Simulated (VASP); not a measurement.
Wanted: the native input for a VASP 6.6.1 run.

```yaml
Task: single point
Functional: PBEsol
Potentials_or_basis: VASP PAW PBE potentials, release 64 (V_sv, N)
Cutoff: 520 eV
k_mesh: 18 × 18 × 18
Occupations: gaussian, width 0.1 eV
Spin: no spin polarisation
Dipole_correction: no
Further_INCAR_settings: ALGO = Normal; EDIFF = 1e-06; NBANDS = 32
```

The structure of VN2 lies in POSCAR:

```
VN2
1.0
   -2.1507500000      2.1507500000      2.4913500000
    2.1507500000     -2.1507500000      2.4913500000
    2.1507500000      2.1507500000     -2.4913500000
V N
2 4
Direct
    0.2500000000      0.2500000000      0.0000000000
    0.7500000000      0.7500000000      0.0000000000
    0.1151000000      0.6151000000      0.7302000000
    0.6151000000      0.8849000000      0.5000000000
    0.8849000000      0.3849000000      0.2698000000
    0.3849000000      0.1151000000      0.5000000000
```

One way to write it, as run:

INCAR

```
SYSTEM = VN2
PREC = Accurate
ENCUT = 520
EDIFF = 1E-6
ISMEAR = 0
SIGMA = 0.1
LREAL = .False.
LASPH = .True.
NELM = 60
ALGO = Normal
ISIF = 2
LWAVE = .False.
LCHARG = .False.
GGA = PS
NBANDS = 32
```

KPOINTS

```
regular mesh
0
Gamma
  18 18 18
  0 0 0
```

Potentials or basis: VASP PAW PBE potentials, release 64 (V_sv, N).

Launch:

```bash
$ cat potpaw_PBE.64/V_sv/POTCAR potpaw_PBE.64/N/POTCAR > POTCAR
$ mpirun -np 1 vasp_std > vasp.out
```

Results of the run:

The pressure is -10.9 GPa, the largest force is 0.381 eV/Å and the band gap on the k mesh is zero (band 23 reaches 11.56 eV, above the bottom of band 24 at 11.20 eV).

Caveat: the PAW data sets were made with another functional, which shifts forces and pressure a little; the run has no spin polarisation.

It took 7.2 min on 1 thread of AMD EPYC 9R45 96-Core Processor (Zen 5) (shared host), peak memory 0.57 GiB.
